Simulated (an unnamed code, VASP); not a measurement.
# Cu: VASP beside the unnamed code

File INCAR:

```
SYSTEM = Cu
ALGO = Normal
EDIFF = 1E-6
ENCUT = 820
GGA = PS
GGA_COMPAT = .FALSE.
ISIF = 2
ISMEAR = 0
LASPH = .TRUE.
LCHARG = .TRUE.
LELF = .TRUE.
LREAL = .FALSE.
LVHAR = .TRUE.
LWAVE = .FALSE.
NBANDS = 16
NELM = 120
PREC = Accurate
SIGMA = 0.15
```

Contents of KPOINTS:

```
k-points
0
G
  24 24 24
  0 0 0
```

POSCAR

```
Cu
1.0
   -0.0864153256      1.7653416519      1.7653416519
    1.7653416519     -0.0864153256      1.7653416519
    1.7653416519      1.7653416519     -0.0864153256
Cu
1
Direct
    0.0000000000      0.0000000000      0.0000000000
```

Input for the unnamed code:

```yaml
crystal:
  lattice:
    - [-0.0864153256, 1.7653416519, 1.7653416519]
    - [1.7653416519, -0.0864153256, 1.7653416519]
    - [1.7653416519, 1.7653416519, -0.0864153256]
  atoms:
    - { symbol: Cu, position: [0.0, 0.0, 0.0] }
basis:
  ecutwfc: 420
kpoints:
  mp_grid: { grid: [24, 24, 24] }
hamiltonian:
  xc: pbesol
scf:
  occupations: { method: gaussian, width: 0.15 }
output:
  forces: true
  stress: true
  eigenvalues: true
```

Alike in both runs: task single point; functional PBEsol; k mesh 24 × 24 × 24; occupations gaussian, width 0.15 eV; no spin polarisation.

|  | VASP | unnamed code |
| --- | --- | --- |
| version | VASP 6.6.1 | unnamed code |
| potentials or method | VASP PAW PBE potentials, release 64 (Cu_sv_GW) | scalar-relativistic, plane waves, PAW |
| plane-wave cutoff (eV) | 820 | 420 |
| valence electrons in the cell | 19 | 19 |

The unnamed code gave:

| Property | Result |
| --- | --- |
| gap on the k mesh at the Fermi level (eV) | none |
| pressure (GPa) | -5.7 |
| traceless stress, the component that is largest in VASP (GPa) | 3.59 |

Question: Estimate VASP's values.

Answer: gap on the k mesh at the Fermi level (eV): none; pressure (GPa): -6.5; traceless stress, the component that is largest in VASP (GPa): 3.60.

VASP's potentials were made for PBE, not for PBEsol. A gap of «none» marks a metal or a gap that the smearing closes. With one functional, cell and mesh, what is left measures potentials, basis and numerics.

Time and hardware:

|  | VASP | unnamed code |
| --- | --- | --- |
| wall time | not given | 9.3 s |
| run on | 1 core | 1 thread |
| processor | Intel Xeon Platinum 8175M (Skylake/Cascade Lake) | Arm Neoverse V2 |
| launch command | `mpirun -np 1 vasp_std > vasp.out` | `dft run input.yaml --threads 1 --pin off --max-ram 2560MiB --backend cpu --events-out ev --progress --plain --runs-dir out` |

Each run was timed once on a host shared with other jobs, which can slow it. A run may also have computed things that aren't shown. The unnamed code was a development build. These times show the scale of the cost.
